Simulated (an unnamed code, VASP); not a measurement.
# Two plane-wave programs on Si

The input INCAR:

```
PREC = Accurate
ENCUT = 520
EDIFF = 1E-6
ISMEAR = 0
SIGMA = 0.05
LREAL = False
LASPH = True
NELM = 60
ALGO = Normal
ISIF = 2
LWAVE = False
LCHARG = False
NBANDS = 11
```

File KPOINTS:

```
regular mesh
0
Gamma
  12 12 12
```

Contents of POSCAR:

```
Si
1.0
    0.0000000000      2.9945108257      2.5590069965
    2.5488790005      0.0000000000      2.5590069965
    2.5488790005      2.9945108257      0.0000000000
Si
2
Direct
    0.5000000000      0.5000000000      0.5000000000
    0.7500000000      0.7500000000      0.7500000000
```

Input for the unnamed code:

```yaml
crystal:
  lattice:
    - [0.0, 2.9945108257, 2.5590069965]
    - [2.5488790005, 0.0, 2.5590069965]
    - [2.5488790005, 2.9945108257, 0.0]
  atoms:
    - { symbol: Si, position: [0.5, 0.5, 0.5] }
    - { symbol: Si, position: [0.75, 0.75, 0.75] }
basis:
  ecutwfc: 420
kpoints:
  mp_grid: { grid: [12, 12, 12] }
hamiltonian:
  xc: lda
  pseudopotentials: { kind: paw, paw: { folder: soft_1 } }
scf:
  occupations: { method: gaussian, width: 0.05 }
output:
  forces: true
  stress: true
  eigenvalues: true
  write_density: true
  write_potential: true
  elf: true
  volumetric_format: npy
```

Change from the starting cell: strain +e along x and -e along y -0.0825, strain +e along z and -e/2 along x and y -0.0525.

Alike in both runs: task single point; functional LDA; k mesh 12 × 12 × 12; occupations gaussian, width 0.05 eV; no spin polarisation.

```csv
,VASP,unnamed code
version,VASP 6.6.1,unnamed code
potentials or method,"VASP PAW LDA potentials, release 64 (Si), cutoff 520 eV","scalar-relativistic, plane waves, PAW"
valence electrons in the cell,8,8
```

|  | VASP | unnamed code | unnamed code less VASP |
| --- | --- | --- | --- |
| gap on the k mesh at the Fermi level (eV) | none | none | - |
| pressure (GPa) | 0.0 | -0.1 | -0.05 |
| traceless stress, the component that is largest in VASP (GPa) | -12.40 | -12.40 | -0.004 |

LDA's correlation is that of Perdew and Zunger in VASP and of Perdew and Wang (1992) in the unnamed code. A gap of «none» marks a metal or a gap that the smearing closes.

How long it took:

- unnamed code: 2.5 s of wall time on 1 thread of an AMD EPYC 9R45 (Zen 5), started by `dft run input.yaml --threads 1 --pin off --max-ram 2048MiB --backend cpu --events-out ev --progress --plain --runs-dir out`.

Each time is that of a single run on a shared host, so it is rough. A time includes anything else that the run computed. The unnamed code was a development build.
